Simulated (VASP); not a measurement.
# AlGa5As6 (Pmm2) in VASP: single point with PBE

Aim: the single point of AlGa5As6 with PBE.

All numbers are computed with VASP 6.6.1; they aren't measurements. Logs are shortened: lines on timing, memory, paths and dates and some standing lists are left out, and cuts for length are marked.

## 1. The cell of the first run

It takes space group Pmm2 (No. 25, orthorhombic). Conventional cell: a = 4.063 Å, b = 12.181 Å, c = 5.740 Å, α = 90.00°, β = 90.00°, γ = 90.00°. Al (site symmetry mm2) has 4 As at 2.48 Å within 3.3 Å. As (site symmetry m) has 1 Al at 2.48 Å and 3 Ga at 2.49 Å within 3.3 Å. As (site symmetry mm2) has 2 Al at 2.48 Å and 2 Ga at 2.49 Å within 3.3 Å. As (site symmetry mm2) has 4 Ga at 2.49 Å within 3.3 Å. Within 3.3 Å of As (site symmetry m) lie 4 Ga at 2.49 Å. Ga (site symmetry m) has 4 As at 2.49 Å within 3.3 Å. Ga (site symmetry m) has 4 As at 2.49 Å within 3.3 Å. Ga (site symmetry mm2) has 4 As at 2.49 Å within 3.3 Å.

## 2. Single point, PBE

File INCAR:

```
  PREC = Accurate
  ENCUT = 520
  EDIFF = 1E-7
  ISMEAR = 0
  SIGMA = 0.1
  LREAL = False
  LASPH = True
  NELM = 100
  ALGO = Normal
  ISIF = 2
  LWAVE = False
  LCHARG = True
  GGA = PE
  LELF = True
  LVHAR = True
  NBANDS = 61
```

File KPOINTS:

```
regular mesh
0
Gamma
  8 6 4
```

File POSCAR:

```
AlGa5As6
1.0
   -4.0625899962      0.0000000000      0.0000000000
    0.0000000000      5.7399153458      0.0000000000
    0.0000000000      0.0000000000    -12.1813691119
Al As Ga
1 6 5
Direct
    0.0000000000      0.0007727632      0.0000000000
    1.0000000000      0.7506962497      0.8338932328
    0.5000000000      0.2483285282      1.0000000000
    1.0000000000      0.7501252463      0.5000000000
    0.5000000000      0.2498163610      0.6667953206
    1.0000000000      0.7506962497      0.1661067672
    0.5000000000      0.2498163610      0.3332046794
    0.5000000000      0.5000633093      0.8334848434
    0.0000000000     -0.0002016386      0.6667883402
    0.5000000000      0.5000248995      0.5000000000
    0.0000000000     -0.0002016386      0.3332116598
    0.5000000000      0.5000633093      0.1665151566
```

Potentials or basis: VASP PAW PBE potentials, release 64 (Al, As, Ga_d).

Run with:

```console
> cat potpaw_PBE.64/Al/POTCAR potpaw_PBE.64/As/POTCAR potpaw_PBE.64/Ga_d/POTCAR > POTCAR
> mpirun -np 1 vasp_std > vasp.out
```

OUTCAR:

```text
PREC = Accurate
   ENCUT = 520
   EDIFF = 1E-7
   ISMEAR = 0
   LREAL = False
   LASPH = True
   NELM = 100
   ISIF = 2
   GGA = PE

 ion  position               nearest neighbor table
   1  0.000  0.001  0.000-   3 2.48   3 2.48   6 2.48   2 2.48
   2  0.000  0.751  0.834-   1 2.48   9 2.49   8 2.49   8 2.49
   3  0.500  0.248  0.000-   1 2.48   1 2.48  12 2.49   8 2.49
   4  0.000  0.750  0.500-   9 2.49  11 2.49  10 2.49  10 2.49
   5  0.500  0.250  0.667-   9 2.49   9 2.49   8 2.49  10 2.49
   6  0.000  0.751  0.166-   1 2.48  11 2.49  12 2.49  12 2.49
   7  0.500  0.250  0.333-  11 2.49  11 2.49  12 2.49  10 2.49
   8  0.500  0.500  0.833-   5 2.49   2 2.49   2 2.49   3 2.49
   9  0.000  1.000  0.667-   4 2.49   5 2.49   5 2.49   2 2.49
  10  0.500  0.500  0.500-   4 2.49   4 2.49   7 2.49   5 2.49
  11  0.000  1.000  0.333-   4 2.49   7 2.49   7 2.49   6 2.49
  12  0.500  0.500  0.167-   7 2.49   6 2.49   6 2.49   3 2.49

  LATTYP: Found a simple orthorhombic cell.
 ALAT       =     4.0625899962
 B/A-ratio  =     1.4128709398
 C/A-ratio  =     2.9984244345

  Lattice vectors:

 A1 = (  -4.0625899962,   0.0000000000,   0.0000000000)
 A2 = (   0.0000000000,   5.7399153458,   0.0000000000)
 A3 = (   0.0000000000,   0.0000000000, -12.1813691119)

Analysis of symmetry for initial positions (statically):
=====================================================================
 Subroutine PRICEL returns:
 Original cell was already a primitive cell.

 Routine SETGRP: Setting up the symmetry group for a
 simple orthorhombic supercell.

 Subroutine GETGRP returns: Found  4 space group operations
 (whereof  4 operations were pure point group operations)
 out of a pool of  8 trial point group operations.

The static configuration has the point symmetry C_2v.

Analysis of symmetry for dynamics (positions and initial velocities):
=====================================================================
 Subroutine PRICEL returns:
 Original cell was already a primitive cell.

 Routine SETGRP: Setting up the symmetry group for a
 simple orthorhombic supercell.

 Subroutine GETGRP returns: Found  4 space group operations
 (whereof  4 operations were pure point group operations)
 out of a pool of  8 trial point group operations.

The dynamic configuration has the point symmetry C_2v.

 Subroutine INISYM returns: Found  4 space group operations
 (whereof  4 operations are pure point group operations),
 and found     1 'primitive' translations

----------------------------------------------------------------------------------------

                                     Primitive cell

  volume of cell :     284.0564

  direct lattice vectors                    reciprocal lattice vectors
    -4.062589996  0.000000000  0.000000000    -0.246148393  0.000000000  0.000000000
     0.000000000  5.739915346  0.000000000     0.000000000  0.174218597  0.000000000
     0.000000000  0.000000000-12.181369112     0.000000000  0.000000000 -0.082092578

  length of vectors
     4.062589996  5.739915346 12.181369112     0.246148393  0.174218597  0.082092578

  position of ions in fractional coordinates (direct lattice)
     0.000000000  0.000772763  0.000000000
     0.000000000  0.750696250  0.833893233
     0.500000000  0.248328528  0.000000000
     0.000000000  0.750125246  0.500000000
     0.500000000  0.249816361  0.666795321
     0.000000000  0.750696250  0.166106767
     0.500000000  0.249816361  0.333204679
     0.500000000  0.500063309  0.833484843
     0.000000000  0.999798361  0.666788340
     0.500000000  0.500024899  0.500000000
     0.000000000  0.999798361  0.333211660
     0.500000000  0.500063309  0.166515157

  ion indices of the primitive-cell ions
   primitive index   ion index
                 1           1
                 2           2
                 3           3
                 4           4
                 5           5
                 6           6
                 7           7
                 8           8
                 9           9
                10          10
                11          11
                12          12

----------------------------------------------------------------------------------------

 KPOINTS: regular mesh

Automatic generation of k-mesh.
 Grid dimensions read from file:
 generate k-points for:    8    6    4

 Generating k-lattice:

  Cartesian coordinates                     Fractional coordinates (reciprocal lattice)
    -0.030768549  0.000000000  0.000000000     0.125000000  0.000000000  0.000000000
     0.000000000  0.029036433  0.000000000     0.000000000  0.166666667  0.000000000
     0.000000000  0.000000000 -0.020523145     0.000000000  0.000000000  0.250000000

  Length of vectors
     0.030768549  0.029036433  0.020523145

  Shift w.r.t. Gamma in fractional coordinates (k-lattice)
     0.000000000  0.000000000  0.000000000

 Subroutine IBZKPT returns following result:
 ===========================================

 Found     60 irreducible k-points:

 Following reciprocal coordinates:
            Coordinates               Weight
  0.000000  0.000000  0.000000      1.000000
  0.125000  0.000000  0.000000      2.000000
  0.250000  0.000000  0.000000      2.000000
  0.375000  0.000000  0.000000      2.000000
  0.500000  0.000000  0.000000      1.000000
  0.000000  0.166667  0.000000      2.000000
[... 16 lines left out ...]
  0.250000  0.000000  0.250000      4.000000
  0.375000  0.000000  0.250000      4.000000
 [... further k-points ...]
   k-points           NKPTS =     60   k-points in BZ     NKDIM =     60   number of bands    NBANDS=     61
   number of dos      NEDOS =    301   number of ions     NIONS =     12
   total plane-waves  NPLWV = 138240
   dimension x,y,z NGX =    30 NGY =   48 NGZ =   96
   dimension x,y,z NGXF=    60 NGYF=   96 NGZF=  192
   ions per type =               1   6   5
   NGX,Y,Z   is equivalent  to a cutoff of  12.28, 13.90, 13.10 a.u.
   NGXF,Y,Z  is equivalent  to a cutoff of  24.55, 27.80, 26.20 a.u.
 SYSTEM =  unknown system
   PREC   = accura    normal or accurate (medium, high low for compatibility)
   ISTART =      0    job   : 0-new  1-cont  2-samecut
   ICHARG =      2    charge: 1-file 2-atom 10-const
   ISPIN  =      1    spin polarized calculation?
   LNONCOLLINEAR =      F non collinear calculations
   LSORBIT =      F    spin-orbit coupling
   LASPH  =      T    aspherical Exc in radial PAW
   ENCUT  =  520.0 eV  38.22 Ry    6.18 a.u.   7.55 10.67 22.65*2*pi/ulx,y,z
   NELM   =    100;   NELMIN=  2; NELMDL= -5     # of ELM steps
   EDIFF  = 0.1E-06   stopping-criterion for ELM
   LREAL  =      F    real-space projection
   EDIFFG = 0.1E-05   stopping-criterion for IOM
   NSW    =      0    number of steps for IOM
   IBRION =     -1    ionic relax: 0-MD 1-quasi-New 2-CG
   NFREE  =      0    steps in history (QN), initial steepest desc. (CG)
   ISIF   =      2    stress and relaxation
   ISYM   =      2    0-nonsym 1-usesym 2-fastsym
   POTIM  = 0.5000    time-step for ionic-motion
   TEBEG  =    0.0;   TEEND  =   0.0 temperature during run
   PSTRESS=    0.0 pullay stress
   NELECT =      98.0000    total number of electrons
   NUPDOWN=      -1.0000    fix difference up-down
   EMIN   =  10.00;   EMAX   =-10.00  energy-range for DOS
   EFERMI =   0.00;   METHOD = LEGACY
   ISMEAR =     0;   SIGMA  =   0.10  broadening in eV -4-tet -1-fermi 0-gaus
   EFERMI_NEDOS =   21; number of points for ismear=-14 and -15
   IALGO  =     38    algorithm
   IMIX   =      4    mixing-type and parameters
     AMIX     =   0.40;   BMIX     =  1.00
     AMIX_MAG =   1.60;   BMIX_MAG =  1.00
  volume/ion in A,a.u.               =      23.67       159.74
  Fermi-wavevector in a.u.,A,eV,Ry     =   1.148194  2.169772 17.937238  1.318350
  Thomas-Fermi vector in A             =   2.284870
   LORBIT       =      0    0 simple, 1 ext, 2 COOP (PROOUT), +10 PAW based schemes
   GGA     = PE    functional components
   LHFCALC =     F    Hartree Fock is set to
   AEXX    =    0.0000 exact exchange contribution
   IVDW    =     0    specifies the selected vdW correction
   LEPSILON=     F    determine dielectric tensor
   LRPA    =     F    only Hartree local field effects (RPA)
 non-spin polarized calculation
 Gauss-broadening in eV      SIGMA  =   0.10
  energy-cutoff  :      520.00
  volume of cell :      284.06
 maximum number of plane-waves:      7682
   NGX = 15   NGY = 21   NGZ = 45

 number of electron      98.0000109 magnetization

 Free energy of the ion-electron system (eV)
  ---------------------------------------------------
  ext. energy  EPLUGINS =         0.00000000
  ---------------------------------------------------
  free energy    TOTEN  =       -50.74745648 eV

  energy without entropy =      -50.74744090  energy(sigma->0) =      -50.74744869

 E-fermi :   3.7309     XC(G=0):  -9.2956

 val. band max:        3.5124048819   @ k =   0.0000   0.0000   0.0000
 cond. band min:       3.9234516339   @ k =   0.0000   0.0000   0.0000
 fundamental gap:      0.4110467520
 Fermi energy:         3.7309099823

 k-point     1 :       0.0000    0.0000    0.0000
  band No.  band energies     occupation
      1     -11.2432      2.00000
      2     -11.2290      2.00000
      3     -11.2131      2.00000
      4     -11.1954      2.00000
      5     -11.1780      2.00000
      6     -11.1548      2.00000
[... 53 lines left out ...]
     60       7.9386      0.00000
     61       8.0113      0.00000

 k-point     2 :       0.1250    0.0000    0.0000
  band No.  band energies     occupation
      1     -11.2412      2.00000
      2     -11.2298      2.00000
      3     -11.2148      2.00000
      4     -11.1975      2.00000
      5     -11.1859      2.00000
      6     -11.1608      2.00000
[... 1397 lines left out ...]
     60       8.1257      0.00000
     61       8.2714      0.00000

 k-point    24 :       0.3750    0.0000    0.2500
  band No.  band energies     occupation
      1     -11.2402      2.00000
      2     -11.2355      2.00000
      3     -11.2288      2.00000
      4     -11.2149      2.00000
      5     -11.2046      2.00000
      6     -11.1806      2.00000
[... 53 lines left out ...]
     60       7.4694      0.00000
     61       8.8575      0.00000

 [... further k-points ...]
[... 5 lines left out ...]
  --------------------------------------------------------------------------------------
  -------------------------------------------------------------------------------------
  Total        0.2740790      0.3021028      0.3094709      0.0000000      0.0000000      0.0000000
  in kB        1.5459012      1.7039652      1.7455238      0.0000000      0.0000000      0.0000000
  external PRESSURE =       1.6651301 kB  Pullay stress =       0.0000000 kB

 VOLUME and BASIS-vectors are now :
 -----------------------------------------------------------------------------
  energy-cutoff  :      520.00
  volume of cell :      284.06
      direct lattice vectors                 reciprocal lattice vectors
    -4.062589996  0.000000000  0.000000000    -0.246148393  0.000000000  0.000000000
     0.000000000  5.739915346  0.000000000     0.000000000  0.174218597  0.000000000
     0.000000000  0.000000000-12.181369112     0.000000000  0.000000000 -0.082092578

 POSITION                                       TOTAL-FORCE (eV/Angst)
 -----------------------------------------------------------------------------------
      0.00000      0.00444      0.00000        -0.000000     -0.002620      0.000000
      0.00000      4.30893    -10.15796         0.000000     -0.005992     -0.000092
     -2.03129      1.42538      0.00000        -0.000000     -0.000121      0.000000
      0.00000      4.30566     -6.09068        -0.000000     -0.001007      0.000000
     -2.03129      1.43392     -8.12248        -0.000000      0.008302      0.002881
      0.00000      4.30893     -2.02341        -0.000000     -0.005992      0.000092
     -2.03129      1.43392     -4.05889        -0.000000      0.008302     -0.002881
     -2.03129      2.87032    -10.15299        -0.000000      0.002320      0.007019
      0.00000      5.73876     -8.12239        -0.000000     -0.000617      0.000739
     -2.03129      2.87010     -6.09068        -0.000000     -0.004281      0.000000
      0.00000      5.73876     -4.05897        -0.000000     -0.000617     -0.000739
     -2.03129      2.87032     -2.02838        -0.000000      0.002320     -0.007019
 -----------------------------------------------------------------------------------
    total drift:                               -0.000000      0.000176      0.000001

  FREE ENERGIE OF THE ION-ELECTRON SYSTEM (eV)
  ---------------------------------------------------
  free  energy   TOTEN  =       -50.7474564772 eV

  energy  without entropy=      -50.7474409016  energy(sigma->0) =      -50.74744869
```

It took 36 min on 1 thread of Intel Xeon 6975P-C (Granite Rapids), shared host; peak memory 0.89 GiB.

What came out:

```yaml
Free_energy: -50.7475 eV
Pressure: 0.2 GPa
Largest_force: 0.009 eV/Å
Band_gap_on_the_k_mesh: 0.41 eV
```

Forces on the atoms (eV/Å):
```
Al   0.000 -0.003  0.000
As   0.000 -0.006  0.000
As   0.000  0.000  0.000
As   0.000 -0.001  0.000
As   0.000  0.008  0.003
As   0.000 -0.006  0.000
As   0.000  0.008 -0.003
Ga   0.000  0.002  0.007
Ga   0.000 -0.001  0.001
Ga   0.000 -0.004  0.000
Ga   0.000 -0.001 -0.001
Ga   0.000  0.002 -0.007
```

Caveat: semilocal functionals underestimate gaps, and a narrow one can read as zero. PBE gaps usually lie below the measured ones, often by a third to a half.
